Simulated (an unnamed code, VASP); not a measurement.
**Two plane-wave programs on LuScN2**

```
Sc N Lu
1.0
     3.23954    0.00000    0.00000
     0.00000    3.23954    0.00000
     0.00000    0.00000    4.57217
Sc N Lu
1 2 1
Direct
  0.00000 0.00000 0.00000
  0.00000 0.00000 0.50000
  0.50000 0.50000 0.00000
  0.50000 0.50000 0.50000
```

Alike in both runs: task single point; functional r2SCAN; k mesh 6 × 6 × 4; occupations fermi-dirac, width 0.02 eV; no spin polarisation.

|  | VASP | unnamed code |
| --- | --- | --- |
| version | VASP 6.6.1 | unnamed code |
| potentials or method | VASP PAW PBE potentials, release 64 (Sc_sv, N_h, Lu) | plane waves, PAW |
| plane-wave cutoff (eV) | 1460 | 500 |
| valence electrons in the cell | 46 | 46 |

|  | VASP | unnamed code | unnamed code less VASP |
| --- | --- | --- | --- |
| pressure (GPa) | 8.4 | 6.3 | -2.04 |

VASP's potentials were made for PBE, not for r2SCAN. The functional is the same, so the differences come from potentials, cutoffs and numerics.

Spin-orbit coupling is off throughout.

Time and hardware:

- unnamed code: 3.9 s of wall time on 2 threads of an Arm Neoverse V1, started by `dft run input.yaml --threads 2 --pin off --max-ram 2764MiB --backend cpu --events-out ev --progress --plain --runs-dir out`.

Each run was timed once on a host shared with other jobs, which can slow it. A run may also have computed things that aren't shown. The unnamed code was a development build.
